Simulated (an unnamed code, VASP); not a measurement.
# CsCl: VASP beside the unnamed code

INCAR

```
PREC = Accurate ; ENCUT = 500
EDIFF = 1E-6 ; ISMEAR = 0
SIGMA = 0.1 ; LREAL = False
LASPH = True ; NELM = 120
ALGO = Normal ; ISIF = 2
LWAVE = False ; LCHARG = False
GGA = CA ; NBANDS = 15
GGA_COMPAT = False
```

Contents of KPOINTS:

```
regular mesh
0
Gamma
  4 4 4
```

File POSCAR:

```
CsCl
1.0
    0.0000000000      3.5065508129      3.5065508129
    3.5065508129      0.0000000000      3.5065508129
    3.5065508129      3.5065508129      0.0000000000
Cs Cl
1 1
Direct
    0.0000000000      0.0000000000      0.0000000000
    0.5000000000      0.5000000000      0.5000000000
```

Input for the unnamed code:

```yaml
crystal:
  lattice:
    - [0.0, 3.5065508129, 3.5065508129]
    - [3.5065508129, 0.0, 3.5065508129]
    - [3.5065508129, 3.5065508129, 0.0]
  atoms:
    - { symbol: Cs, position: [0.0, 0.0, 0.0] }
    - { symbol: Cl, position: [0.5, 0.5, 0.5] }
basis:
  ecutwfc: 420
  precision: f64
kpoints:
  mp_grid: { grid: [4, 4, 4] }
hamiltonian:
  xc: lda
scf:
  occupations: { method: gaussian, width: 0.1 }
output:
  forces: true
  stress: true
  eigenvalues: true
```

Alike in both runs: task single point; functional LDA; k mesh 4 × 4 × 4; occupations gaussian, width 0.1 eV; no spin polarisation.

|  | VASP | unnamed code |
| --- | --- | --- |
| version | VASP 6.6.1 | unnamed code |
| potentials or method | VASP PAW LDA potentials, release 64 (Cs_sv, Cl), cutoff 500 eV | scalar-relativistic, plane waves, PAW |
| valence electrons in the cell | 16 | 16 |

```csv
,VASP,unnamed code,unnamed code less VASP
gap on the k mesh at the Fermi level (eV),4.48,4.48,-0.002
least direct gap on the mesh (eV),4.50,4.50,0.000
pressure (GPa),-1.7,-1.7,-0.01
```

LDA's correlation is that of Perdew and Zunger in VASP and of Perdew and Wang (1992) in the unnamed code.

Neither program's run includes spin-orbit coupling.

How long it took:

|  | VASP | unnamed code |
| --- | --- | --- |
| wall time | not given | 2.1 s |
| run on | 1 core | 1 thread |
| processor | Intel Xeon 6975P-C (Granite Rapids) | not recorded |
| launch command | `mpirun -np 1 vasp_std > vasp.out` | `dft run input.yaml --threads 1 --pin off --max-ram 1331MiB --backend cpu --events-out ev --progress --plain --runs-dir out` |

Each time is that of a single run on a host shared with other jobs, which can slow it. A time includes anything else that the run computed. The unnamed code was a development build. These times show the scale of the cost.
